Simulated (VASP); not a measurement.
# Li2O: single point with PBE

Crystal: Li2O.

```
Li O
1.0
     0.00000    2.38167    2.38167
     2.30950    0.07217    2.30950
     2.30950    2.30950    0.07217
Li O
2 1
Direct
  0.25000 0.25000 0.25000
  0.75000 0.75000 0.75000
  0.00000 0.00000 0.00000
```

This cell differs from its parent crystal: strain +0.0625 x Voigt [0, 0, 0, 1, 0, 0].

```
Program                : VASP 6.6.1
Task                   : single point
Functional             : PBE
Potentials or basis    : VASP PAW PBE potentials, release 64 (Li_sv, O)
Cutoff                 : 750 eV
k mesh                 : 8 × 8 × 8
Occupations            : gaussian, width 0.05 eV
Spin                   : no spin polarisation
Dipole correction      : no
Further INCAR settings : ALGO = Normal; EDIFF = 1e-06; NBANDS = 13
```

The pressure is 0.4 GPa and the largest force is 0.013 eV/Å. The band gap on the k mesh is 4.89 eV, indirect (least direct gap 5.14 eV).

Forces on the atoms (eV/Å):
```
Li  -0.013  0.000  0.000
Li   0.013  0.000  0.000
O    0.000  0.000  0.000
```

Stress tensor (GPa, compression positive):
```
 0.27  0.00  0.00
 0.00  0.48 -3.59
 0.00 -3.59  0.48
```

Levels at points of the mesh, in eV from the valence-band top:
| k point | band 2 | band 3 | band 4 | band 5 | band 6 | band 7 | band 8 | band 9 | band 10 | band 11 |
| --- | --- | --- | --- | --- | --- | --- | --- | --- | --- | --- |
| (0.00, 0.00, 0.00) | -42.73 | -15.53 | -0.15 | -0.08 | 0.00 | 5.14 | 11.22 | 11.95 | 12.56 | 18.79 |
| (0.50, 0.00, 0.00) | -42.88 | -15.33 | -2.87 | -0.46 | -0.43 | 8.99 | 9.70 | 12.10 | 12.54 | 17.39 |
| (0.00, 0.50, 0.00) | -42.88 | -15.28 | -2.84 | -0.60 | -0.60 | 9.23 | 9.71 | 11.51 | 11.95 | 17.25 |
| (0.50, 0.50, 0.00) | -42.82 | -15.25 | -1.72 | -1.47 | -1.42 | 4.90 | 13.35 | 13.46 | 14.77 | 15.67 |
| (0.00, 0.50, 0.50) | -42.82 | -15.26 | -1.68 | -1.68 | -1.23 | 4.89 | 13.02 | 13.97 | 14.61 | 15.72 |

It took 57 s on 1 thread of Intel(R) Xeon(R) Platinum 8488C (Sapphire Rapids) (shared host), peak memory 0.19 GiB.

Caveat: the cell differs from its parent crystal (strain +0.0625 x Voigt [0, 0, 0, 1, 0, 0]). A k mesh can miss the band edges.
